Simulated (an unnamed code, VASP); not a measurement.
**Two plane-wave programs on FeGe**

File INCAR:

```
SYSTEM = FeGe
PREC = Accurate
ENCUT = 520
EDIFF = 1E-6
ISMEAR = -1
SIGMA = 0.05
LREAL = .FALSE.
LASPH = .TRUE.
NELM = 150
ALGO = Normal
ISIF = 2
LWAVE = .FALSE.
LCHARG = .FALSE.
ISPIN = 2
MAGMOM = 0 0 0 0 1.5 1.5 1.5 1.5
LORBIT = 11
NUPDOWN = 6.0
LMAXMIX = 4
GGA = PS
NBANDS = 58
```

File KPOINTS:

```
Automatic mesh
0
G
  5 5 5
  0 0 0
```

File POSCAR:

```
FeGe
1.0
    4.6890000000      0.0000000000      0.0000000000
    0.0000000000      4.6890000000      0.0000000000
    0.0000000000      0.0000000000      4.6890000000
Ge Fe
4 4
Direct
    0.1580000000      0.3420000000      0.6580000000
    0.3420000000      0.6580000000      0.1580000000
    0.6580000000      0.1580000000      0.3420000000
    0.8420000000      0.8420000000      0.8420000000
    0.8650000000      0.6350000000      0.3650000000
    0.6350000000      0.3650000000      0.8650000000
    0.3650000000      0.8650000000      0.6350000000
    0.1350000000      0.1350000000      0.1350000000
```

File input.yaml:

```yaml
crystal:
  lattice:
    - [4.689, 0.0, 0.0]
    - [0.0, 4.689, 0.0]
    - [0.0, 0.0, 4.689]
  atoms:
    - { symbol: Ge, position: [0.158, 0.342, 0.658] }
    - { symbol: Ge, position: [0.342, 0.658, 0.158] }
    - { symbol: Ge, position: [0.658, 0.158, 0.342] }
    - { symbol: Ge, position: [0.842, 0.842, 0.842] }
    - { symbol: Fe, position: [0.865, 0.635, 0.365], spin: 1.5 }
    - { symbol: Fe, position: [0.635, 0.365, 0.865], spin: 1.5 }
    - { symbol: Fe, position: [0.365, 0.865, 0.635], spin: 1.5 }
    - { symbol: Fe, position: [0.135, 0.135, 0.135], spin: 1.5 }
hamiltonian:
  xc: pbesol
  pseudopotentials: { kind: paw }
magnetization:
  spin_polarized: true
  initial_magnetization: 6.0
  spin_locking: { lock_magnetization: hard }
kpoints:
  mp_grid: { grid: [5, 5, 5] }
scf:
  occupations: { method: fermi_dirac, width: 0.05 }
  lower_state_search: "off"
output:
  forces: true
  stress: true
  eigenvalues: true
  write_density: true
  write_potential: true
  elf: true
  volumetric_format: npy
```

Alike in both runs: task single point; functional PBEsol; k mesh 5 × 5 × 5; occupations fermi-dirac, width 0.05 eV; collinear spin; fixed moment 6 μB.

|  | VASP | unnamed code |
| --- | --- | --- |
| version | VASP 6.6.1 | unnamed code |
| potentials or method | VASP PAW PBE potentials, release 64 (Ge_d, Fe) | unnamed-code PAW |
| plane-wave cutoff (eV) | 520 | 420 |
| valence electrons in the cell | 88 | 120 |

```csv
,VASP,unnamed code,unnamed code less VASP
pressure (GPa),-5.8,-6.1,-0.36
rms of the force components (eV/Å),0.039,0.041,+0.0021
net moment per atom (μB),0.75,0.75,0.000
size of the moment on the site where the two differ most (μB),0.08,0.05,-0.026
```

VASP's potentials were made for PBE, not for PBEsol. Site moments also hang on the region over which each program counts them. Atom by atom the forces differ by 0.006 eV/Å (rms over components). VASP's potentials hold 88 valence electrons a cell and the unnamed code's 120, so a difference there can come from the potentials and not from the codes.

Time and hardware:

|  | VASP | unnamed code |
| --- | --- | --- |
| wall time | not given | 8.2 s |
| run on | 1 core | 4 threads |
| processor | AMD EPYC 9R45 (Zen 5) | Arm Neoverse V2 |
| launch command | `mpirun -np 1 vasp_std > vasp.out` | `dft run input.yaml --threads 4 --pin off --max-ram 11264MiB --backend cpu --events-out ev --progress --plain --runs-dir out` |

Each run was timed once on a host shared with other jobs, which can slow it. A time includes anything else that the run computed. The unnamed code was a development build.
